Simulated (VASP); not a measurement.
# InSb3 (Fm-3m) in VASP: further runs, part 2 of 2

VASP 6.6.1. The steps go on from the part before.

### Step 4. Single point, PBE+D3(BJ) (27.46 Å³/atom)

This run uses another cell than the first one, of 27.46 Å³/atom.

Contents of INCAR:

```
SYSTEM = InSb3
PREC = Accurate ; ENCUT = 520
EDIFF = 1E-7 ; ISMEAR = 0
SIGMA = 0.1 ; LREAL = .False.
LASPH = .True. ; NELM = 80
ALGO = Normal ; ISIF = 2
LWAVE = .False. ; LCHARG = .True.
GGA = PE ; IVDW = 12
LELF = .True. ; LVHAR = .True.
NBANDS = 22
```

Contents of KPOINTS:

```
regular mesh
0
Gamma
  10 10 10
  0 0 0
```

Contents of POSCAR:

```
InSb3
1.0
    0.0000000000      3.8010376135      3.8010376135
    3.8010376135      0.0000000000      3.8010376135
    3.8010376135      3.8010376135      0.0000000000
In Sb
1 3
Direct
    0.0000000000      0.0000000000      0.0000000000
    0.2500000000      0.2500000000      0.2500000000
    0.7500000000      0.7500000000      0.7500000000
    0.5000000000      0.5000000000      0.5000000000
```

Potentials or basis: VASP PAW PBE potentials, release 64 (In_d, Sb).

Run with:

```console
$ cat potpaw_PBE.64/In_d/POTCAR potpaw_PBE.64/Sb/POTCAR > POTCAR
$ mpirun -np 1 vasp_std > vasp.out
```

OUTCAR:

```text
SYSTEM = InSb3
   PREC = Accurate
   ENCUT = 520
   EDIFF = 1E-7
   ISMEAR = 0
   LREAL = .False.
   LASPH = .True.
   NELM = 80
   ISIF = 2
   GGA = PE
   IVDW = 12
 IVDW          = 12

 ion  position               nearest neighbor table
   1  0.000  0.000  0.000-   3 3.29   3 3.29   3 3.29   2 3.29   3 3.29   2 3.29   2 3.29   2 3.29
                             4 3.80   4 3.80   4 3.80   4 3.80   4 3.80   4 3.80
   2  0.250  0.250  0.250-   1 3.29   1 3.29   1 3.29   1 3.29   4 3.29   4 3.29   4 3.29   4 3.29

   3  0.750  0.750  0.750-   4 3.29   4 3.29   4 3.29   1 3.29   4 3.29   1 3.29   1 3.29   1 3.29

   4  0.500  0.500  0.500-   2 3.29   2 3.29   2 3.29   2 3.29   3 3.29   3 3.29   3 3.29   3 3.29
                             1 3.80   1 3.80   1 3.80   1 3.80   1 3.80   1 3.80

  LATTYP: Found a face centered cubic cell.
 ALAT       =     7.6020752270

  Lattice vectors:

 A1 = (   0.0000000000,   3.8010376135,   3.8010376135)
 A2 = (   3.8010376135,   0.0000000000,   3.8010376135)
 A3 = (   3.8010376135,   3.8010376135,   0.0000000000)

Analysis of symmetry for initial positions (statically):
=====================================================================
 Subroutine PRICEL returns:
 Original cell was already a primitive cell.

 Routine SETGRP: Setting up the symmetry group for a
 face centered cubic supercell.

 Subroutine GETGRP returns: Found 48 space group operations
 (whereof 48 operations were pure point group operations)
 out of a pool of 48 trial point group operations.

The static configuration has the point symmetry O_h .

Analysis of symmetry for dynamics (positions and initial velocities):
=====================================================================
 Subroutine PRICEL returns:
 Original cell was already a primitive cell.

 Routine SETGRP: Setting up the symmetry group for a
 face centered cubic supercell.

 Subroutine GETGRP returns: Found 48 space group operations
 (whereof 48 operations were pure point group operations)
[... 126 lines left out ...]
     AMIX_MAG =   1.60;   BMIX_MAG =  1.00
  volume/ion in A,a.u.               =      27.46       185.30
  Fermi-wavevector in a.u.,A,eV,Ry     =   1.038043  1.961617 14.660730  1.077533
  Thomas-Fermi vector in A             =   2.172509
   LORBIT       =      0    0 simple, 1 ext, 2 COOP (PROOUT), +10 PAW based schemes
   GGA     = PE    functional components
   LHFCALC =     F    Hartree Fock is set to
   AEXX    =    0.0000 exact exchange contribution
   IVDW    =    12    specifies the selected vdW correction
   LEPSILON=     F    determine dielectric tensor
   LRPA    =     F    only Hartree local field effects (RPA)
 non-spin polarized calculation
 Gauss-broadening in eV      SIGMA  =   0.10
  energy-cutoff  :      520.00
  volume of cell :      109.83
 maximum number of plane-waves:      2986
   NGX = 19   NGY = 19   NGZ = 19

 number of electron      27.9999992 magnetization

 Free energy of the ion-electron system (eV)
  ---------------------------------------------------
  ext. energy  EPLUGINS =         0.00000000
  ---------------------------------------------------
  free energy    TOTEN  =       -14.30586936 eV

  energy without entropy =      -14.29545876  energy(sigma->0) =      -14.30066406

 E-fermi :   7.8984     XC(G=0): -10.1156

 val. band max:        7.8492645617   @ k =   0.4000   0.2000   0.1000
 cond. band min:       7.9242824573   @ k =   0.3000   0.2000   0.1000
 fundamental gap:      0.0750178956
 Fermi energy:         7.8984386830

 k-point     1 :       0.0000    0.0000    0.0000
  band No.  band energies     occupation
      1      -6.5940      2.00000
      2      -6.5940      2.00000
      3      -6.5940      2.00000
      4      -6.5634      2.00000
      5      -6.5634      2.00000
      6      -4.2866      2.00000
[... 589 lines left out ...]
     21      12.3254      0.00000
     22      12.7454      0.00000

 [... further k-points ...]

------------------------ aborting loop because EDIFF is reached ----------------------------------------

 Edisp (eV)   -1.84568

 E8    (eV) :    -0.8668

  FORCE on cell =-STRESS in cart. coord.  units (eV):
  Direction    XX          YY          ZZ          XY          YZ          ZX
  --------------------------------------------------------------------------------------
  -------------------------------------------------------------------------------------
  Total      -2.16113    -2.16113    -2.16113    -0.00000     0.00000     0.00000
  in kB     -31.52497   -31.52497   -31.52497    -0.00000     0.00000     0.00000
  external pressure =      -31.52 kB  Pullay stress =        0.00 kB

 VOLUME and BASIS-vectors are now :
 -----------------------------------------------------------------------------
  energy-cutoff  :      520.00
  volume of cell :      109.83
      direct lattice vectors                 reciprocal lattice vectors
     0.000000000  3.801037614  3.801037614    -0.131543029  0.131543029  0.131543029
     3.801037614  0.000000000  3.801037614     0.131543029 -0.131543029  0.131543029
     3.801037614  3.801037614  0.000000000     0.131543029  0.131543029 -0.131543029

 POSITION                                       TOTAL-FORCE (eV/Angst)
 -----------------------------------------------------------------------------------
      0.00000      0.00000      0.00000        -0.000000      0.000000     -0.000000
      1.90052      1.90052      1.90052        -0.000000     -0.000000     -0.000000
      5.70156      5.70156      5.70156         0.000000      0.000000      0.000000
      3.80104      3.80104      3.80104        -0.000000      0.000000     -0.000000
 -----------------------------------------------------------------------------------
    total drift:                               -0.000000      0.000000      0.000000

  FREE ENERGIE OF THE ION-ELECTRON SYSTEM (eV)
  ---------------------------------------------------
  free  energy   TOTEN  =       -16.1515467327 eV

  energy  without entropy=      -16.1411361341  energy(sigma->0) =      -16.14634143
```

OSZICAR:

```text
N       E                     dE             d eps       ncg     rms          rms(c)
DAV:   1     0.187701556642E+03    0.18770E+03   -0.10947E+04  2068   0.117E+03
DAV:   2     0.116368412677E+01   -0.18654E+03   -0.17984E+03  2296   0.287E+02
DAV:   3    -0.138217905962E+02   -0.14985E+02   -0.14554E+02  2618   0.845E+01
DAV:   4    -0.143190963044E+02   -0.49731E+00   -0.49541E+00  2308   0.160E+01
DAV:   5    -0.143412763670E+02   -0.22180E-01   -0.22178E-01  3104   0.351E+00    0.355E+00
DAV:   6    -0.143127337723E+02    0.28543E-01   -0.54884E-02  2708   0.281E+00    0.198E+00
DAV:   7    -0.143060857466E+02    0.66480E-02   -0.27190E-02  2814   0.152E+00    0.234E-01
DAV:   8    -0.143058146941E+02    0.27105E-03   -0.21335E-03  2394   0.511E-01    0.812E-02
DAV:   9    -0.143058720109E+02   -0.57317E-04   -0.21572E-04  2340   0.995E-02    0.341E-02
DAV:  10    -0.143058696114E+02    0.23994E-05   -0.87905E-06  2884   0.205E-02    0.130E-02
DAV:  11    -0.143058693393E+02    0.27216E-06   -0.14673E-06  2484   0.108E-02    0.179E-03
DAV:  12    -0.143058693614E+02   -0.22099E-07   -0.59940E-08  1364   0.189E-03
   1 F= -.16151547E+02 E0= -.16146341E+02  d E =-.104106E-01
```

stdout:

```text
POSCAR found type information on POSCAR InSb
 POSCAR found :  2 types and       4 ions
 scaLAPACK will be used
 LDA part: xc-table for (Slater+PW92), standard interpolation
 POSCAR, INCAR and KPOINTS ok, starting setup
 FFT: planning ... GRIDC
 FFT: planning ... GRID_SOFT
 FFT: planning ... GRID
 WAVECAR not read
 entering main loop
```

Run time: 85 s. Hardware: 1 thread of Intel Xeon 8481C, shared host; peak memory 0.31 GiB.

What came out:

| Item | Value |
| --- | --- |
| Free energy | -16.1515 eV |
| Pressure | -3.2 GPa |
| Band gap on the k mesh | zero (bands 14 and 15 overlap by 3.43 eV) |
| Dispersion energy per atom | -0.461 eV |

Levels at points of the mesh, in eV from the Fermi level:
| k point | band 12 | band 13 | band 14 | band 15 | band 16 | band 17 |
| --- | --- | --- | --- | --- | --- | --- |
| (0.00, 0.00, 0.00) | -2.34 | -2.34 | -2.34 | -2.32 | -0.66 | -0.66 |
| (0.50, 0.00, 0.00) | -2.57 | -2.57 | -0.24 | -0.08 | 1.93 | 1.93 |
| (0.50, 0.50, 0.00) | 0.35 | 0.90 | 0.90 | 1.23 | 1.70 | 1.82 |

Caveat: the cell stands under tension; spin-orbit coupling is left out, which moves the levels of the heavy elements.

### Step 5. Summary

| cell | gap on the mesh (eV) | pressure (GPa) |
| --- | --- | --- |
| a = 5.219 Å, angles 60.0°, 4 atoms | none | 1.9 |
| a = 5.324 Å, angles 60.0°, 4 atoms | none | -1.8 |
| a = 5.375 Å, angles 60.0°, 4 atoms | none | -3.2 |

Alike in all rows: task single point; level PBE+D3(BJ); potentials or basis VASP PAW PBE potentials, release 64 (In_d, Sb); no spin polarisation; k mesh 10 × 10 × 10; cutoff (eV) 520; smearing gaussian 0.1 eV.

Caveats: spin-orbit coupling is left out, which moves the levels of the heavy elements; the cell stands under tension (at least some runs).

Absolute energies hang on the potentials; compare differences alone.

The gap in the log of VASP goes by the Fermi energy; the results here count the filled bands.